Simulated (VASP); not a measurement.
# MgO (Fm-3m) in VASP: single point with PBE

Aim: the single point of MgO with PBE.

Program: VASP 6.6.1. These are calculated values, not measurements. Logs are shortened: lines on timing, memory, paths and dates and some standing lists are left out, and cuts for length are marked.

**1. The cell of the first run**

The structure is cubic, space group Fm-3m (No. 225). The conventional cell has a = 4.089 Å, b = 4.089 Å, c = 4.089 Å, α = 90.00°, β = 90.00°, γ = 90.00°. Mg (site symmetry m-3m) has 6 O at 2.04 Å within 2.7 Å. Within 2.7 Å of O (site symmetry m-3m) lie 6 Mg at 2.04 Å.

**2. Single point, PBE**

POSCAR reads:

```
MgO
1.0
    0.0000000000      2.0443611346      2.0443611346
    2.0443611346      0.0000000000      2.0443611346
    2.0443611346      2.0443611346      0.0000000000
Mg O
1 1
Direct
    0.0000000000      0.0000000000      0.0000000000
    0.5000000000      0.5000000000      0.5000000000
```

INCAR.step1 reads:

```
  ALGO = Normal
  EDIFF = 1E-6
  ENCUT = 520
  GGA = PE
  GGA_COMPAT = F
  ISIF = 2
  ISMEAR = 0
  LASPH = T
  LCHARG = T
  LORBIT = 11
  LREAL = F
  LWAVE = F
  NBANDS = 11
  NEDOS = 2001
  NELM = 120
  PREC = Accurate
  SIGMA = 0.02
```

KPOINTS.step1 reads:

```
k-points
0
Gamma
  10 10 10
```

INCAR.step2 reads:

```
  ALGO = Normal
  EDIFF = 1E-6
  ENCUT = 520
  GGA = PE
  GGA_COMPAT = F
  ICHARG = 11
  ISIF = 2
  ISMEAR = -5
  LASPH = T
  LCHARG = F
  LORBIT = 10
  LREAL = F
  LWAVE = F
  NEDOS = 1001
  NELM = 120
  PREC = Accurate
  SIGMA = 0.02
```

KPOINTS.step2 reads:

```
k-points
0
Gamma
  15 15 15
```

Potentials or basis: VASP PAW PBE potentials, release 64 (Mg, O).

The run is started by

```bash
cat potpaw_PBE.64/Mg/POTCAR potpaw_PBE.64/O/POTCAR > POTCAR
cp INCAR.step1 INCAR
cp KPOINTS.step1 KPOINTS
mpirun -np 1 vasp_std > vasp.out
cp INCAR.step2 INCAR
cp KPOINTS.step2 KPOINTS
mpirun -np 1 vasp_std > vasp.out
```

OUTCAR:

```text
EDIFF = 1E-6
   ENCUT = 520
   GGA = PE
   ICHARG = 11
   ISIF = 2
   ISMEAR = -5
   LASPH = T
   LORBIT = 10
   LREAL = F
   NELM = 120
   PREC = Accurate

 ion  position               nearest neighbor table
   1  0.000  0.000  0.000-   2 2.04   2 2.04   2 2.04   2 2.04   2 2.04   2 2.04
   2  0.500  0.500  0.500-   1 2.04   1 2.04   1 2.04   1 2.04   1 2.04   1 2.04

  LATTYP: Found a face centered cubic cell.
 ALAT       =     4.0887222692

  Lattice vectors:

 A1 = (   0.0000000000,   2.0443611346,   2.0443611346)
 A2 = (   2.0443611346,   0.0000000000,   2.0443611346)
 A3 = (   2.0443611346,   2.0443611346,   0.0000000000)

Analysis of symmetry for initial positions (statically):
=====================================================================
 Subroutine PRICEL returns:
 Original cell was already a primitive cell.

 Routine SETGRP: Setting up the symmetry group for a
 face centered cubic supercell.

 Subroutine GETGRP returns: Found 48 space group operations
 (whereof 48 operations were pure point group operations)
 out of a pool of 48 trial point group operations.

The static configuration has the point symmetry O_h .

Analysis of symmetry for dynamics (positions and initial velocities):
=====================================================================
 Subroutine PRICEL returns:
 Original cell was already a primitive cell.

 Routine SETGRP: Setting up the symmetry group for a
 face centered cubic supercell.

 Subroutine GETGRP returns: Found 48 space group operations
 (whereof 48 operations were pure point group operations)
 out of a pool of 48 trial point group operations.

The dynamic configuration has the point symmetry O_h .

 Subroutine INISYM returns: Found 48 space group operations
 (whereof 48 operations are pure point group operations),
 and found     1 'primitive' translations

----------------------------------------------------------------------------------------

                                     Primitive cell

  volume of cell :      17.0885

  direct lattice vectors                    reciprocal lattice vectors
     0.000000000  2.044361135  2.044361135    -0.244575184  0.244575184  0.244575184
     2.044361135  0.000000000  2.044361135     0.244575184 -0.244575184  0.244575184
     2.044361135  2.044361135  0.000000000     0.244575184  0.244575184 -0.244575184

  length of vectors
     2.891163243  2.891163243  2.891163243     0.423616644  0.423616644  0.423616644

[... 87 lines left out ...]
   NFREE  =      0    steps in history (QN), initial steepest desc. (CG)
   ISIF   =      2    stress and relaxation
   ISYM   =      2    0-nonsym 1-usesym 2-fastsym
   POTIM  = 0.5000    time-step for ionic-motion
   TEBEG  =    0.0;   TEEND  =   0.0 temperature during run
   PSTRESS=    0.0 pullay stress
   NELECT =       8.0000    total number of electrons
   NUPDOWN=      -1.0000    fix difference up-down
   EMIN   =  10.00;   EMAX   =-10.00  energy-range for DOS
   EFERMI =   0.00;   METHOD = LEGACY
   ISMEAR =    -5;   SIGMA  =   0.02  broadening in eV -4-tet -1-fermi 0-gaus
   EFERMI_NEDOS =   21; number of points for ismear=-14 and -15
   IALGO  =     38    algorithm
   IMIX   =      4    mixing-type and parameters
     AMIX     =   0.40;   BMIX     =  1.00
     AMIX_MAG =   1.60;   BMIX_MAG =  1.00
  volume/ion in A,a.u.               =       8.54        57.66
  Fermi-wavevector in a.u.,A,eV,Ry     =   1.271171  2.402164 21.985314  1.615875
  Thomas-Fermi vector in A             =   2.404118
   LORBIT       =     10    0 simple, 1 ext, 2 COOP (PROOUT), +10 PAW based schemes
   GGA     = PE    functional components
   LHFCALC =     F    Hartree Fock is set to
   AEXX    =    0.0000 exact exchange contribution
   IVDW    =     0    specifies the selected vdW correction
   LEPSILON=     F    determine dielectric tensor
   LRPA    =     F    only Hartree local field effects (RPA)
 non-spin polarized calculation
 Fermi weights with tetrahedron method with Bloechl corrections
  energy-cutoff  :      520.00
  volume of cell :       17.09
 maximum number of plane-waves:       477
 NGX is ok and might be reduce to    24

 number of electron       7.9999997 magnetization

 Free energy of the ion-electron system (eV)
  ---------------------------------------------------
  ext. energy  EPLUGINS =         0.00000000
  ---------------------------------------------------
  free energy    TOTEN  =       -11.78108629 eV

  energy without entropy =      -11.78108629  energy(sigma->0) =      -11.78108629

 E-fermi :   3.8930     XC(G=0): -11.5090

 val. band max:        3.8902596019   @ k =   0.0000   0.0000   0.0000
 cond. band min:       9.5348853607   @ k =   0.0000   0.0000   0.0000
 fundamental gap:      5.6446257589
 Fermi energy:         3.8930164228

 k-point     1 :       0.0000    0.0000    0.0000
  band No.  band energies     occupation
      1     -13.8556      2.00000
      2       3.8903      2.00000
      3       3.8903      2.00000
      4       3.8903      2.00000
      5       9.5349      0.00000
      6      20.1918      0.00000
      7      20.1918      0.00000
      8      20.1918      0.00000
[... 243 lines left out ...]
 k-point    24 :       0.2000    0.1333    0.0000
  band No.  band energies     occupation
      1     -13.3940      2.00000
      2       2.0777      2.00000
      3       3.4539      2.00000
      4       3.4578      2.00000
      5      11.5306      0.00000
      6      16.9075      0.00000
      7      21.2218      0.00000
      8      21.3077      0.00000

 [... further k-points ...]
[... 5 lines left out ...]
  --------------------------------------------------------------------------------------
  -------------------------------------------------------------------------------------
  Total        2.3394566      2.3394566      2.3394566      0.0000000      0.0000000      0.0000000
  in kB      219.3424681    219.3424681    219.3424681      0.0000000      0.0000000      0.0000000
  external PRESSURE =     219.3424681 kB  Pullay stress =       0.0000000 kB

 VOLUME and BASIS-vectors are now :
 -----------------------------------------------------------------------------
  energy-cutoff  :      520.00
  volume of cell :       17.09
      direct lattice vectors                 reciprocal lattice vectors
     0.000000000  2.044361135  2.044361135    -0.244575184  0.244575184  0.244575184
     2.044361135  0.000000000  2.044361135     0.244575184 -0.244575184  0.244575184
     2.044361135  2.044361135  0.000000000     0.244575184  0.244575184 -0.244575184

 POSITION                                       TOTAL-FORCE (eV/Angst)
 -----------------------------------------------------------------------------------
      0.00000      0.00000      0.00000        -0.000000      0.000000     -0.000000
      2.04436      2.04436      2.04436         0.000000      0.000000      0.000000
 -----------------------------------------------------------------------------------
    total drift:                               -0.000000     -0.000000      0.000000

  FREE ENERGIE OF THE ION-ELECTRON SYSTEM (eV)
  ---------------------------------------------------
  free  energy   TOTEN  =       -11.7810862873 eV

  energy  without entropy=      -11.7810862873  energy(sigma->0) =      -11.78108629

 total charge

# of ion       s       p       d       tot
------------------------------------------
    1        0.162   0.210   0.099   0.471
    2        1.544   3.615   0.000   5.159
--------------------------------------------------
tot          1.706   3.825   0.099   5.630
```

OSZICAR.step1:

```text
N       E                     dE             d eps       ncg     rms          rms(c)
DAV:   1     0.152158323390E+02    0.15216E+02   -0.46787E+03  1146   0.650E+02
DAV:   2    -0.127444520561E+02   -0.27960E+02   -0.27054E+02  1190   0.140E+02
DAV:   3    -0.133715256050E+02   -0.62707E+00   -0.62643E+00  1235   0.179E+01
DAV:   4    -0.133729413832E+02   -0.14158E-02   -0.14158E-02  1136   0.990E-01
DAV:   5    -0.133729456454E+02   -0.42622E-05   -0.42622E-05  1211   0.527E-02    0.734E+00
DAV:   6    -0.117922072598E+02    0.15807E+01   -0.81935E+00  1073   0.164E+01    0.208E+00
DAV:   7    -0.117858297267E+02    0.63775E-02   -0.83912E-02  1142   0.215E+00    0.134E+00
DAV:   8    -0.117814946443E+02    0.43351E-02   -0.23908E-02  1094   0.174E+00    0.230E-01
DAV:   9    -0.117810381428E+02    0.45650E-03   -0.91807E-04  1196   0.200E-01    0.115E-01
DAV:  10    -0.117810398659E+02   -0.17231E-05   -0.59517E-04  1142   0.172E-01    0.173E-02
DAV:  11    -0.117810400459E+02   -0.18000E-06   -0.92881E-06  1196   0.232E-02
   1 F= -.11781040E+02 E0= -.11781040E+02  d E =-.154081E-15
```

It took 14 s on 1 thread of Intel Xeon (Emerald Rapids), shared host; peak memory 0.15 GiB.

Results:

- Valence electrons inside the program's atomic spheres: Mg 0.47; O 5.16
